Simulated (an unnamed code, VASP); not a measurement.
**Two plane-wave programs on SiS3**

```
CELL_PARAMETERS angstrom
6.05843 0.00000 0.00000
-3.02921 5.24675 0.00000
0.00000 0.00000 4.81920
ATOMIC_POSITIONS crystal
Si 0.33333 0.66667 0.25000
Si 0.66667 0.33333 0.75000
S 0.79454 0.58907 0.25000
S 0.20546 0.79454 0.75000
S 0.41093 0.20546 0.25000
S 0.20546 0.41093 0.75000
S 0.79454 0.20546 0.25000
S 0.58907 0.79454 0.75000
```

Alike in both runs: functional r2SCAN; k mesh 6 × 6 × 4; occupations gaussian, width 0.1 eV; no spin polarisation.

The unnamed code relaxed the structure, and its values are those at the end. VASP's run is a single point on that final structure, the one shown.

|  | VASP | unnamed code |
| --- | --- | --- |
| version | VASP 6.6.1 | unnamed code |
| potentials or method | VASP PAW PBE potentials, release 64 (Si, S) | scalar-relativistic, plane waves, PAW |
| plane-wave cutoff (eV) | 520 | 500 |
| valence electrons in the cell | 44 | 44 |

```tsv
	VASP	unnamed code	unnamed code less VASP
gap on the k mesh at the Fermi level (eV)	none	none	-
pressure (GPa)	-0.4	-0.2	+0.29
rms of the force components (eV/Å)	0.046	0.005	-0.0404
```

VASP's potentials were made for PBE, not for r2SCAN. A gap of «none» marks a metal or a gap that the smearing closes. With one functional, cell and mesh, what is left measures potentials, basis and numerics.

Time and hardware:

- unnamed code: 56 s of wall time on 1 thread of an Intel Xeon 6975P-C (Granite Rapids), started by `dft run input.yaml --threads 1 --pin off --max-ram 2560MiB --backend cpu --events-out ev --progress --plain --runs-dir out`.

Each time is that of a single run on a shared host, so it is rough. The unnamed code's time covers its whole relaxation, of 9 steps. The unnamed code was a development build. These times show the scale of the cost.
